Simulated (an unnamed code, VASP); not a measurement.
**Two plane-wave programs on Mg2Ti3O3**

The input POSCAR:

```
Mg2Ti3O3
1.0
    3.2404842418      0.0000000000      0.0000000000
    0.0000000000      3.2404842418      0.0000000000
    0.0000000000      0.0000000000      9.4558331522
Mg Ti O
2 3 3
Direct
    0.5000000000      0.5000000000      0.5000000000
    0.0000000000      0.0000000000      0.0000000000
    0.0000000000      0.0000000000      0.2664505021
    0.0000000000      0.0000000000      0.7335494979
    0.5000000000      0.5000000000      0.0000000000
    0.5000000000      0.5000000000      0.2911890453
    0.5000000000      0.5000000000      0.7088109547
    0.0000000000      0.0000000000      0.5000000000
```

Contents of INCAR.step1:

```
SYSTEM = Mg2Ti3O3
  PREC = Accurate
  ENCUT = 520
  ISMEAR = 0
  SIGMA = 0.1
  LREAL = .FALSE.
  LASPH = .TRUE.
  NELM = 80
  NBANDS = 39
  GGA = PE
  ALGO = Normal
  EDIFF = 1E-4
  LWAVE = .TRUE.
  LCHARG = .FALSE.
```

The input INCAR.step2:

```
SYSTEM = Mg2Ti3O3
  PREC = Accurate
  ENCUT = 520
  EDIFF = 1E-7
  ISMEAR = 0
  SIGMA = 0.1
  LREAL = .FALSE.
  LASPH = .TRUE.
  NELM = 80
  ALGO = Normal
  ISIF = 2
  LWAVE = .FALSE.
  LCHARG = .TRUE.
  METAGGA = R2SCAN
  LMIXTAU = .TRUE.
  LELF = .TRUE.
  LVHAR = .TRUE.
  NBANDS = 39
  ISTART = 1
```

File KPOINTS:

```
regular mesh
0
G
  10 10 4
  0 0 0
```

Input for the unnamed code:

```yaml
crystal:
  lattice:
    - [3.2404842418, 0.0, 0.0]
    - [0.0, 3.2404842418, 0.0]
    - [0.0, 0.0, 9.4558331522]
  atoms:
    - { symbol: Mg, position: [0.5, 0.5, 0.5] }
    - { symbol: Mg, position: [0.0, 0.0, 0.0] }
    - { symbol: Ti, position: [0.0, 0.0, 0.2664505021] }
    - { symbol: Ti, position: [0.0, 0.0, 0.7335494979] }
    - { symbol: Ti, position: [0.5, 0.5, 0.0] }
    - { symbol: O, position: [0.5, 0.5, 0.2911890453] }
    - { symbol: O, position: [0.5, 0.5, 0.7088109547] }
    - { symbol: O, position: [0.0, 0.0, 0.5] }
basis:
  ecutwfc: 500
kpoints:
  mp_grid: { grid: [10, 10, 4] }
hamiltonian:
  xc: r2scan
scf:
  occupations: { method: gaussian, width: 0.1 }
output:
  forces: true
  stress: true
  eigenvalues: true
```

Alike in both runs: task single point; functional r2SCAN; k mesh 10 × 10 × 4; occupations gaussian, width 0.1 eV; no spin polarisation.

|  | VASP | unnamed code |
| --- | --- | --- |
| version | VASP 6.6.1 | unnamed code |
| potentials or method | VASP PAW PBE potentials, release 64 (Mg, Ti_sv, O) | scalar-relativistic, plane waves, PAW |
| plane-wave cutoff (eV) | 520 | 500 |
| valence electrons in the cell | 58 | 74 |

```csv
,VASP,unnamed code,unnamed code less VASP
gap on the k mesh at the Fermi level (eV),none,none,-
pressure (GPa),-3.3,-3.5,-0.19
"traceless stress, the component that is largest in VASP (GPa)",0.55,0.61,+0.054
rms of the force components (eV/Å),0.105,0.089,-0.0158
```

VASP's potentials were made for PBE, not for r2SCAN. Atom by atom the forces differ by 0.017 eV/Å (rms over components). A gap of «none» marks a metal or a gap that the smearing closes. VASP's potentials hold 58 valence electrons a cell and the unnamed code's 74, so a difference there can come from the potentials and not from the codes.

Run times:

|  | unnamed code | VASP |
| --- | --- | --- |
| wall time | 24 s | not given |
| run on | 1 thread | 1 core |
| processor | Intel Xeon 6975P-C (Granite Rapids) | Intel Xeon 8259CL |
| launch command | `dft run input.yaml --threads 1 --pin off --max-ram 2560MiB --backend cpu --events-out ev --progress --plain --runs-dir out` | `mpirun -np 1 vasp_std > vasp.out` |

Each run was timed once on a host shared with other jobs, which can slow it. A time includes anything else that the run computed. The unnamed code was a development build.
